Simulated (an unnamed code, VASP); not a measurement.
## CdS: VASP beside the unnamed code

INCAR

```
SYSTEM = CdS
PREC = Accurate
ENCUT = 520
EDIFF = 1E-6
ISMEAR = 0
SIGMA = 0.1
LREAL = .FALSE.
LASPH = .TRUE.
NELM = 60
ALGO = Normal
ISIF = 2
LWAVE = .FALSE.
LCHARG = .FALSE.
NBANDS = 26
```

File KPOINTS:

```
Automatic mesh
0
G
  6 6 4
  0 0 0
```

File POSCAR:

```
CdS
1.0
    4.1688381000      0.0000000000      0.0000000000
   -2.0844190500      3.6103197000      0.0000000000
    0.0000000000      0.0000000000      6.7796174100
Cd S
2 2
Direct
    0.6666666700      0.3333333300      0.5002243700
    0.3333333300      0.6666666700      0.0002243700
    0.6666666700      0.3333333300      0.8767756300
    0.3333333300      0.6666666700      0.3767756300
```

Input for the unnamed code:

```yaml
crystal:
  lattice:
    - [4.1688381, 0.0, 0.0]
    - [-2.08441905, 3.6103197, 0.0]
    - [0.0, 0.0, 6.77961741]
  atoms:
    - { symbol: Cd, position: [0.66666667, 0.33333333, 0.50022437] }
    - { symbol: Cd, position: [0.33333333, 0.66666667, 0.00022437] }
    - { symbol: S, position: [0.66666667, 0.33333333, 0.87677563] }
    - { symbol: S, position: [0.33333333, 0.66666667, 0.37677563] }
basis:
  ecutwfc: 600.0
kpoints:
  mp_grid: { grid: [6, 6, 4] }
hamiltonian:
  xc: lda
  pseudopotentials: { kind: paw, paw: { folder: soft_1 } }
scf:
  occupations: { method: gaussian, width: 0.1 }
output:
  forces: true
  stress: true
  eigenvalues: true
```

Alike in both runs: task single point; functional LDA; k mesh 6 × 6 × 4; occupations gaussian, width 0.1 eV; no spin polarisation.

|  | VASP | unnamed code |
| --- | --- | --- |
| version | VASP 6.6.1 | unnamed code |
| potentials or method | VASP PAW LDA potentials, release 64 (Cd, S), cutoff 520 eV | scalar-relativistic, plane waves, PAW |
| valence electrons in the cell | 36 | 52 |

|  | VASP | unnamed code | unnamed code less VASP |
| --- | --- | --- | --- |
| gap on the k mesh at the Fermi level (eV) | 0.90 | 0.88 | -0.026 |
| least direct gap on the mesh (eV) | 0.90 | 0.88 | -0.026 |
| pressure (GPa) | -3.5 | -3.9 | -0.39 |

LDA's correlation is that of Perdew and Zunger in VASP and of Perdew and Wang (1992) in the unnamed code. VASP's potentials hold 36 valence electrons a cell and the unnamed code's 52, so a difference there can come from the potentials and not from the codes.

Run times:

|  | VASP | unnamed code |
| --- | --- | --- |
| wall time | not given | 2.4 s |
| run on | 1 core | 4 threads |
| processor | Intel Xeon Platinum 8259CL (Skylake/Cascade Lake) | Intel Xeon Platinum 8259CL (Skylake/Cascade Lake) |
| launch command | `mpirun -np 1 vasp_std > vasp.out` | `dft run input.yaml --threads 4 --pin off --max-ram 10240MiB --backend cpu --events-out ev --progress --plain --runs-dir out` |

Each run was timed once on a host shared with other jobs, which can slow it. A run may also have computed things that aren't shown. The unnamed code was a development build. These times show the scale of the cost.
